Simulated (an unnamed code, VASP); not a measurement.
# Two plane-wave programs on La2Y2O

The input INCAR:

```
SYSTEM = La2Y2O
PREC = Accurate
ENCUT = 600
EDIFF = 1E-6
ISMEAR = 0
SIGMA = 0.2
LREAL = .FALSE.
LASPH = .TRUE.
NELM = 100
ALGO = Normal
ISIF = 3
LWAVE = .FALSE.
LCHARG = .FALSE.
GGA = PE
IBRION = 2
NSW = 36
EDIFFG = -0.08
```

Contents of KPOINTS:

```
Automatic mesh
0
G
  5 5 2
  0 0 0
```

File POSCAR:

```
La2Y2O
1.0
    3.5200000000      0.0000000000      0.0000000000
   -1.7600000000      3.0484094200      0.0000000000
    0.0000000000      0.0000000000     10.9000000000
La Y O
2 2 1
Direct
    0.3333333300      0.6666666700      0.1250000000
    0.6666666700      0.3333333300      0.8750000000
    0.6666666700      0.3333333300      0.3780000000
    0.3333333300      0.6666666700      0.6220000000
    0.0000000000      0.0000000000      0.0000000000
```

Input for the unnamed code:

```yaml
crystal:
  lattice:
    - [3.52, 0.0, 0.0]
    - [-1.76, 3.04840942, 0.0]
    - [0.0, 0.0, 10.9]
  atoms:
    - { symbol: La, position: [0.33333333, 0.66666667, 0.125] }
    - { symbol: La, position: [0.66666667, 0.33333333, 0.875] }
    - { symbol: "Y", position: [0.66666667, 0.33333333, 0.378] }
    - { symbol: "Y", position: [0.33333333, 0.66666667, 0.622] }
    - { symbol: O, position: [0.0, 0.0, 0.0] }
basis:
  ecutwfc: 420
kpoints:
  mp_grid: { grid: [5, 5, 2] }
hamiltonian:
  xc: pbe
scf:
  occupations: { method: gaussian, width: 0.2 }
  lower_state_search: "off"
output:
  forces: true
  stress: true
  eigenvalues: true
relax:
  adjacent_minimum: "off"
  f_tol: 0.08
  max_steps: 16
  cell: { stress_tol: 0.8 }
```

Alike in both runs: task relaxation of cell and atoms; functional PBE; k mesh 5 × 5 × 2; occupations gaussian, width 0.2 eV; no spin polarisation.

```csv
,VASP,unnamed code
version,VASP 6.6.1,unnamed code
potentials or method,"VASP PAW PBE potentials, release 64 (La, Y_sv, O), cutoff 600 eV","scalar-relativistic, plane waves, PAW"
valence electrons in the cell,50,50
```

|  | VASP | unnamed code | unnamed code less VASP |
| --- | --- | --- | --- |
| gap on the k mesh at the Fermi level, each at its own relaxed structure (eV) | none | none | - |
| relaxed volume (Å³/atom) | 28.79 | 29.00 | +0.207 |
| relaxed cell length with the largest relative difference (Å) | 11.993 | 12.067 | +0.0741 |

A gap of «none» marks a metal or a gap that the smearing closes.

The k mesh is coarse, so the values compare programs but aren't converged. Neither program's run includes spin-orbit coupling. Noted on VASP's run: the volume moved by over 15 %.

Run times:

- unnamed code: 22 s of wall time on 1 thread of an Arm Neoverse V2, started by `dft run input.yaml --threads 1 --pin off --max-ram 2560MiB --backend cpu --events-out ev --progress --plain --runs-dir out`.

Each run was timed once on a host shared with other jobs, which can slow it. The unnamed code's time covers its whole relaxation, of 7 steps. The unnamed code was a development build. These times show the scale of the cost.
